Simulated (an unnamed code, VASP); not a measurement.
# Fe2Ge in VASP and in the unnamed code

```
Ge Fe
1.0
     4.13287    0.00000    0.00000
    -2.06643    3.57917    0.00000
     0.00000    0.00000    5.00875
Ge Fe
2 4
Direct
  0.33333 0.66667 0.75000
  0.66667 0.33333 0.25000
  0.33333 0.66667 0.25000
  0.66667 0.33333 0.75000
  0.00000 0.00000 0.50000
  0.00000 0.00000 0.00000
```

Alike in both runs: functional LDA; k mesh 8 × 8 × 6; occupations fermi-dirac, width 0.05 eV; collinear spin.

```csv
,VASP,unnamed code
version,VASP 6.6.1,unnamed code
potentials or method,"VASP PAW LDA potentials, release 64 (Ge_d, Fe), cutoff 600 eV","all-electron LAPW, scalar-relativistic"
task,single point,band structure
```

```csv
,VASP,unnamed code,unnamed code less VASP
gap on the k mesh at the Fermi level (eV),none,none,-
pressure (GPa),-16.6,-16.3,+0.29
"traceless stress, the component that is largest in VASP (GPa)",0.02,0.22,+0.194
net moment per atom (μB),1.14,1.19,+0.043
size of the moment on the site where the two differ most (μB),2.22,2.32,+0.091
```

LDA's correlation is that of Perdew and Zunger in VASP and of Perdew and Wang (1992) in the unnamed code. Site moments also hang on the region over which each program counts them. A gap of «none» marks a metal or a gap that the smearing closes. The unnamed code ran all-electron here, and VASP with PAW potentials.

How long it took:

|  | VASP | unnamed code |
| --- | --- | --- |
| wall time | not given | 134 s |
| run on | 1 core | 4 threads |
| processor | Intel Xeon 8259CL | Intel Xeon at 2.5 GHz (Skylake/Cascade Lake) |
| launch command | `mpirun -np 1 vasp_std > vasp.out` | `dft run input.yaml --threads 4 --pin off --max-ram 14336MiB --backend cpu --events-out ev --progress --plain --runs-dir out` |

Each time is that of a single run on a shared host, so it is rough. A time includes anything else that the run computed. The unnamed code was a development build.
